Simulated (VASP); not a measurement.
# CdS (P6_3mc) in VASP: a series of runs

CdS is run at these levels: PBE; tasks: single point.

Program: VASP 6.6.1. These are calculated values, not measurements. Logs are shortened: lines on timing, memory, paths and dates and some standing lists are left out, and cuts for length are marked.

## Step 1: The cell of the first run

The structure is hexagonal, space group P6_3mc (No. 186). Conventional cell: a = 4.197 Å, b = 4.197 Å, c = 6.830 Å, α = 90.00°, β = 90.00°, γ = 120.00°. Cd (site symmetry 3m) has 4 S at 2.57 Å within 3.4 Å. S (site symmetry 3m) has 4 Cd at 2.57 Å within 3.4 Å.

## Step 2: Single point, PBE

Contents of INCAR:

```
PREC     = Accurate       # precision mode
ENCUT    = 500            # plane-wave cutoff, eV
EDIFF    = 1E-6           # SCF threshold, eV
ISMEAR   = 0              # smearing method
SIGMA    = 0.02           # smearing width, eV
LREAL    = False          # projectors in reciprocal space
LASPH    = True           # aspherical terms in the spheres
NELM     = 120            # most SCF steps
ALGO     = Normal         # electronic algorithm
ISIF     = 2              # what is computed and relaxed
LWAVE    = False          # write WAVECAR
LCHARG   = True           # write CHGCAR
GGA      = PE             # functional
LELF     = True           # ELF
LVHAR    = True         
NBANDS   = 26             # bands
GGA_COMPAT= False
```

Contents of KPOINTS:

```
Automatic mesh
0
Gamma
  9 9 4
```

Contents of POSCAR:

```
CdS
1.0
    4.1968170173      0.0000000000      0.0000000000
   -2.0984085086      3.6345501520      0.0000000000
    0.0000000000      0.0000000000      6.8297153115
Cd S
2 2
Direct
    0.6666666667      0.3333333333      0.5002270467
    0.3333333333      0.6666666667      0.0002270467
    0.6666666667      0.3333333333      0.8767729533
    0.3333333333      0.6666666667      0.3767729533
```

Potentials or basis: VASP PAW PBE potentials, release 64 (Cd, S).

The run is started by

```
> cat potpaw_PBE.64/Cd/POTCAR potpaw_PBE.64/S/POTCAR > POTCAR
> mpirun -np 1 vasp_std > vasp.out
```

OUTCAR:

```text
PREC = Accurate
   ENCUT = 500
   EDIFF = 1E-6
   ISMEAR = 0
   LREAL = False
   LASPH = True
   NELM = 120
   ISIF = 2
   GGA = PE

 ion  position               nearest neighbor table
   1  0.667  0.333  0.500-   4 2.57   4 2.57   4 2.57   3 2.57
   2  0.333  0.667  0.000-   3 2.57   3 2.57   3 2.57   4 2.57
   3  0.667  0.333  0.877-   2 2.57   2 2.57   2 2.57   1 2.57
   4  0.333  0.667  0.377-   1 2.57   1 2.57   1 2.57   2 2.57

  LATTYP: Found a hexagonal cell.
 ALAT       =     4.1968170173
 C/A-ratio  =     1.6273559899

  Lattice vectors:

 A1 = (   4.1968170173,   0.0000000000,   0.0000000000)
 A2 = (  -2.0984085086,   3.6345501520,   0.0000000000)
 A3 = (   0.0000000000,   0.0000000000,   6.8297153115)

Analysis of symmetry for initial positions (statically):
=====================================================================
 Subroutine PRICEL returns:
 Original cell was already a primitive cell.

 Routine SETGRP: Setting up the symmetry group for a
 hexagonal supercell.

 Subroutine GETGRP returns: Found 12 space group operations
 (whereof  6 operations were pure point group operations)
 out of a pool of 24 trial point group operations.

The static configuration has the point symmetry C_3v.
 The point group associated with its full space group is C_6v.

Analysis of symmetry for dynamics (positions and initial velocities):
=====================================================================
 Subroutine PRICEL returns:
 Original cell was already a primitive cell.

 Routine SETGRP: Setting up the symmetry group for a
 hexagonal supercell.

 Subroutine GETGRP returns: Found 12 space group operations
 (whereof  6 operations were pure point group operations)
 out of a pool of 24 trial point group operations.

The dynamic configuration has the point symmetry C_3v.
 The point group associated with its full space group is C_6v.

 Subroutine INISYM returns: Found 12 space group operations
 (whereof  6 operations are pure point group operations),
 and found     1 'primitive' translations

----------------------------------------------------------------------------------------

                                     Primitive cell

  volume of cell :     104.1773

  direct lattice vectors                    reciprocal lattice vectors
     4.196817017  0.000000000  0.000000000     0.238275816  0.137568607  0.000000000
    -2.098408509  3.634550152  0.000000000     0.000000000  0.275137213  0.000000000
     0.000000000  0.000000000  6.829715312     0.000000000  0.000000000  0.146418987

  length of vectors
     4.196817017  4.196817017  6.829715312     0.275137213  0.275137213  0.146418987

  position of ions in fractional coordinates (direct lattice)
     0.666666667  0.333333333  0.500227047
     0.333333333  0.666666667  0.000227047
     0.666666667  0.333333333  0.876772953
     0.333333333  0.666666667  0.376772953

  ion indices of the primitive-cell ions
   primitive index   ion index
                 1           1
                 2           2
                 3           3
                 4           4

----------------------------------------------------------------------------------------

 KPOINTS: Automatic mesh

Automatic generation of k-mesh.
 Grid dimensions read from file:
 generate k-points for:    9    9    4

 Generating k-lattice:

  Cartesian coordinates                     Fractional coordinates (reciprocal lattice)
     0.026475091  0.015285401  0.000000000     0.111111111  0.000000000  0.000000000
     0.000000000  0.030570801  0.000000000     0.000000000  0.111111111  0.000000000
     0.000000000  0.000000000  0.036604747     0.000000000  0.000000000  0.250000000

  Length of vectors
     0.030570801  0.030570801  0.036604747

  Shift w.r.t. Gamma in fractional coordinates (k-lattice)
     0.000000000  0.000000000  0.000000000

 Subroutine IBZKPT returns following result:
 ===========================================

 Found     36 irreducible k-points:

 Following reciprocal coordinates:
            Coordinates               Weight
  0.000000  0.000000  0.000000      1.000000
  0.111111 -0.000000  0.000000      6.000000
  0.222222 -0.000000  0.000000      6.000000
  0.333333  0.000000  0.000000      6.000000
  0.444444 -0.000000  0.000000      6.000000
  0.111111  0.111111  0.000000      6.000000
[... 16 lines left out ...]
  0.333333  0.222222  0.250000     24.000000
  0.333333  0.333333  0.250000      4.000000
 [... further k-points ...]
   k-points           NKPTS =     36   k-points in BZ     NKDIM =     36   number of bands    NBANDS=     26
   number of dos      NEDOS =    301   number of ions     NIONS =      4
   total plane-waves  NPLWV =  51200
   dimension x,y,z NGX =    32 NGY =   32 NGZ =   50
   dimension x,y,z NGXF=    64 NGYF=   64 NGZF=  100
   ions per type =               2   2
   NGX,Y,Z   is equivalent  to a cutoff of  12.68, 12.68, 12.17 a.u.
   NGXF,Y,Z  is equivalent  to a cutoff of  25.35, 25.35, 24.34 a.u.
 SYSTEM =  unknown system
   PREC   = accura    normal or accurate (medium, high low for compatibility)
   ISTART =      0    job   : 0-new  1-cont  2-samecut
   ICHARG =      2    charge: 1-file 2-atom 10-const
   ISPIN  =      1    spin polarized calculation?
   LNONCOLLINEAR =      F non collinear calculations
   LSORBIT =      F    spin-orbit coupling
   LASPH  =      T    aspherical Exc in radial PAW
   ENCUT  =  500.0 eV  36.75 Ry    6.06 a.u.   7.65  7.65 12.45*2*pi/ulx,y,z
   NELM   =    120;   NELMIN=  2; NELMDL= -5     # of ELM steps
   EDIFF  = 0.1E-05   stopping-criterion for ELM
   LREAL  =      F    real-space projection
   EDIFFG = 0.1E-04   stopping-criterion for IOM
   NSW    =      0    number of steps for IOM
   IBRION =     -1    ionic relax: 0-MD 1-quasi-New 2-CG
   NFREE  =      0    steps in history (QN), initial steepest desc. (CG)
   ISIF   =      2    stress and relaxation
   ISYM   =      2    0-nonsym 1-usesym 2-fastsym
   POTIM  = 0.5000    time-step for ionic-motion
   TEBEG  =    0.0;   TEEND  =   0.0 temperature during run
   PSTRESS=    0.0 pullay stress
   NELECT =      36.0000    total number of electrons
   NUPDOWN=      -1.0000    fix difference up-down
   EMIN   =  10.00;   EMAX   =-10.00  energy-range for DOS
   EFERMI =   0.00;   METHOD = LEGACY
   ISMEAR =     0;   SIGMA  =   0.02  broadening in eV -4-tet -1-fermi 0-gaus
   EFERMI_NEDOS =   21; number of points for ismear=-14 and -15
   IALGO  =     38    algorithm
   IMIX   =      4    mixing-type and parameters
     AMIX     =   0.40;   BMIX     =  1.00
     AMIX_MAG =   1.60;   BMIX_MAG =  1.00
  volume/ion in A,a.u.               =      26.04       175.76
  Fermi-wavevector in a.u.,A,eV,Ry     =   1.148818  2.170951 17.956735  1.319783
  Thomas-Fermi vector in A             =   2.285491
   LORBIT       =      0    0 simple, 1 ext, 2 COOP (PROOUT), +10 PAW based schemes
   GGA     = PE    functional components
   LHFCALC =     F    Hartree Fock is set to
   AEXX    =    0.0000 exact exchange contribution
   IVDW    =     0    specifies the selected vdW correction
   LEPSILON=     F    determine dielectric tensor
   LRPA    =     F    only Hartree local field effects (RPA)
 non-spin polarized calculation
 Gauss-broadening in eV      SIGMA  =   0.02
  energy-cutoff  :      500.00
  volume of cell :      104.18
 maximum number of plane-waves:      2677
 NGX is ok and might be reduce to    32

 number of electron      36.0000000 magnetization

 Free energy of the ion-electron system (eV)
  ---------------------------------------------------
  ext. energy  EPLUGINS =         0.00000000
  ---------------------------------------------------
  free energy    TOTEN  =       -12.29941515 eV

  energy without entropy =      -12.29941515  energy(sigma->0) =      -12.29941515

 E-fermi :   1.0057     XC(G=0):  -8.9181

 val. band max:        0.9092241119   @ k =   0.0000   0.0000   0.0000
 cond. band min:       2.0216620666   @ k =   0.0000   0.0000   0.0000
 fundamental gap:      1.1124379547
 Fermi energy:         1.0057400094

 k-point     1 :       0.0000    0.0000    0.0000
  band No.  band energies     occupation
      1     -11.1777      2.00000
      2     -10.7903      2.00000
      3      -6.6381      2.00000
      4      -6.6323      2.00000
      5      -6.6323      2.00000
      6      -6.5581      2.00000
[... 18 lines left out ...]
     25       8.4576      0.00000
     26       8.4602      0.00000

 k-point     2 :       0.1111   -0.0000    0.0000
  band No.  band energies     occupation
      1     -11.1381      2.00000
      2     -10.7728      2.00000
      3      -6.6263      2.00000
      4      -6.6163      2.00000
      5      -6.6000      2.00000
      6      -6.5394      2.00000
[... 18 lines left out ...]
     25       8.3791      0.00000
     26       8.7107      0.00000

 k-point     3 :       0.2222   -0.0000    0.0000
  band No.  band energies     occupation
      1     -11.0345      2.00000
      2     -10.7312      2.00000
      3      -6.5919      2.00000
      4      -6.5798      2.00000
      5      -6.5143      2.00000
      6      -6.4790      2.00000
[... 18 lines left out ...]
     25       8.6455      0.00000
     26       9.3836      0.00000

 k-point     4 :       0.3333    0.0000    0.0000
  band No.  band energies     occupation
      1     -10.9079      2.00000
      2     -10.6920      2.00000
      3      -6.5617      2.00000
      4      -6.5480      2.00000
      5      -6.4342      2.00000
      6      -6.4154      2.00000
[... 18 lines left out ...]
     25       9.2154      0.00000
     26       9.5927      0.00000
[... 496 lines left out ...]
      1     -10.8190      2.00000
      2     -10.7010      2.00000
      3      -6.5368      2.00000
      4      -6.5144      2.00000
      5      -6.4396      2.00000
      6      -6.4195      2.00000
[... 18 lines left out ...]
     25       8.8294      0.00000
     26       9.8418      0.00000

 k-point    23 :       0.3333    0.2222    0.2500
  band No.  band energies     occupation
      1     -10.7484      2.00000
      2     -10.6894      2.00000
      3      -6.5347      2.00000
      4      -6.4868      2.00000
      5      -6.4277      2.00000
      6      -6.3919      2.00000
[... 18 lines left out ...]
     25       9.4285      0.00000
     26      10.0510      0.00000

 k-point    24 :       0.3333    0.3333    0.2500
  band No.  band energies     occupation
      1     -10.7050      2.00000
      2     -10.7050      2.00000
      3      -6.5385      2.00000
      4      -6.4456      2.00000
      5      -6.4456      2.00000
      6      -6.3845      2.00000
[... 18 lines left out ...]
     25      10.1653      0.00000
     26      10.1966      0.00000

 [... further k-points ...]
[... 5 lines left out ...]
  --------------------------------------------------------------------------------------
  -------------------------------------------------------------------------------------
  Total        0.1703368      0.1703368      0.1739484      0.0000000     -0.0000000      0.0000000
  in kB        2.6196647      2.6196647      2.6752093      0.0000000     -0.0000000      0.0000000
  external PRESSURE =       2.6381795 kB  Pullay stress =       0.0000000 kB

 VOLUME and BASIS-vectors are now :
 -----------------------------------------------------------------------------
  energy-cutoff  :      500.00
  volume of cell :      104.18
      direct lattice vectors                 reciprocal lattice vectors
     4.196817017  0.000000000  0.000000000     0.238275816  0.137568607  0.000000000
    -2.098408509  3.634550152  0.000000000     0.000000000  0.275137213  0.000000000
     0.000000000  0.000000000  6.829715312     0.000000000  0.000000000  0.146418987

 POSITION                                       TOTAL-FORCE (eV/Angst)
 -----------------------------------------------------------------------------------
      2.09841      1.21152      3.41641         0.000000      0.000000     -0.000145
     -0.00000      2.42303      0.00155        -0.000000      0.000000     -0.000145
      2.09841      1.21152      5.98811        -0.000000      0.000000      0.000145
     -0.00000      2.42303      2.57325         0.000000     -0.000000      0.000145
 -----------------------------------------------------------------------------------
    total drift:                               -0.000000      0.000000     -0.000296

  FREE ENERGIE OF THE ION-ELECTRON SYSTEM (eV)
  ---------------------------------------------------
  free  energy   TOTEN  =       -12.2994151506 eV

  energy  without entropy=      -12.2994151506  energy(sigma->0) =      -12.29941515
```

Run time: 81 s. Hardware: 1 thread of Intel Xeon 8259CL, shared host; peak memory 0.26 GiB.

Results:

* Free energy: -12.2994 eV
* Pressure: 0.3 GPa
* Band gap on the k mesh: 1.11 eV

## Step 3: Single point, PBE

INCAR is that of step 2.

KPOINTS is that of step 2.

Contents of POSCAR:

```
CdS
1.0
    4.1968170083      0.0000000000      0.0000000000
   -2.0984085042      3.6345501442      0.0000000000
    0.0000000000      0.0000000000      6.8297153012
Cd S
2 2
Direct
    0.6666666667      0.3333333333      0.5002270465
    0.3333333333      0.6666666667      0.0002270465
    0.6666666667      0.3333333333      0.8767729535
    0.3333333333      0.6666666667      0.3767729535
```

Potentials or basis: VASP PAW PBE potentials, release 64 (Cd, S).

The run is started by

```
> cat potpaw_PBE.64/Cd/POTCAR potpaw_PBE.64/S/POTCAR > POTCAR
> mpirun -np 1 vasp_std > vasp.out
```

OUTCAR:

```text
PREC = Accurate
   ENCUT = 500
   EDIFF = 1E-6
   ISMEAR = 0
   LREAL = False
   LASPH = True
   NELM = 120
   ISIF = 2
   GGA = PE

 ion  position               nearest neighbor table
   1  0.667  0.333  0.500-   4 2.57   4 2.57   4 2.57   3 2.57
   2  0.333  0.667  0.000-   3 2.57   3 2.57   3 2.57   4 2.57
   3  0.667  0.333  0.877-   2 2.57   2 2.57   2 2.57   1 2.57
   4  0.333  0.667  0.377-   1 2.57   1 2.57   1 2.57   2 2.57

  LATTYP: Found a hexagonal cell.
[... 897 lines left out ...]
  FORCE on cell =-STRESS in cart. coord.  units (eV):
  Direction    XX          YY          ZZ          XY          YZ          ZX
  --------------------------------------------------------------------------------------
  -------------------------------------------------------------------------------------
  Total        0.1703370      0.1703370      0.1739486     -0.0000000      0.0000000      0.0000000
  in kB        2.6196682      2.6196682      2.6752117     -0.0000000      0.0000000      0.0000000
  external PRESSURE =       2.6381827 kB  Pullay stress =       0.0000000 kB

 VOLUME and BASIS-vectors are now :
 -----------------------------------------------------------------------------
  energy-cutoff  :      500.00
  volume of cell :      104.18
      direct lattice vectors                 reciprocal lattice vectors
     4.196817008  0.000000000  0.000000000     0.238275817  0.137568607  0.000000000
    -2.098408504  3.634550144  0.000000000     0.000000000  0.275137214  0.000000000
     0.000000000  0.000000000  6.829715301     0.000000000  0.000000000  0.146418988

 POSITION                                       TOTAL-FORCE (eV/Angst)
 -----------------------------------------------------------------------------------
      2.09841      1.21152      3.41641         0.000000     -0.000000     -0.000145
     -0.00000      2.42303      0.00155        -0.000000     -0.000000     -0.000145
      2.09841      1.21152      5.98811        -0.000000     -0.000000      0.000145
     -0.00000      2.42303      2.57325        -0.000000      0.000000      0.000145
 -----------------------------------------------------------------------------------
    total drift:                               -0.000000      0.000000     -0.000296

  FREE ENERGIE OF THE ION-ELECTRON SYSTEM (eV)
  ---------------------------------------------------
  free  energy   TOTEN  =       -12.2994151497 eV

  energy  without entropy=      -12.2994151497  energy(sigma->0) =      -12.29941515
```

Wall time 85 s (1 thread of Intel Xeon 8259CL, shared host); peak memory 0.25 GiB.

Results:

```
Free energy            : -12.2994 eV
Pressure               : 0.3 GPa
Band gap on the k mesh : 1.11 eV
```

Levels at points of the mesh, in eV from the valence-band top:
| k point | band 14 | band 15 | band 16 | band 17 | band 18 | band 19 | band 20 | band 21 | band 22 | band 23 |
| --- | --- | --- | --- | --- | --- | --- | --- | --- | --- | --- |
| (0.00, 0.00, 0.00) | -0.69 | -0.69 | -0.04 | 0.00 | 0.00 | 1.11 | 2.74 | 6.48 | 6.48 | 6.78 |
| (0.00, 0.00, 0.50) | -2.36 | -0.36 | -0.36 | -0.36 | -0.36 | 2.76 | 2.76 | 6.14 | 6.14 | 6.83 |
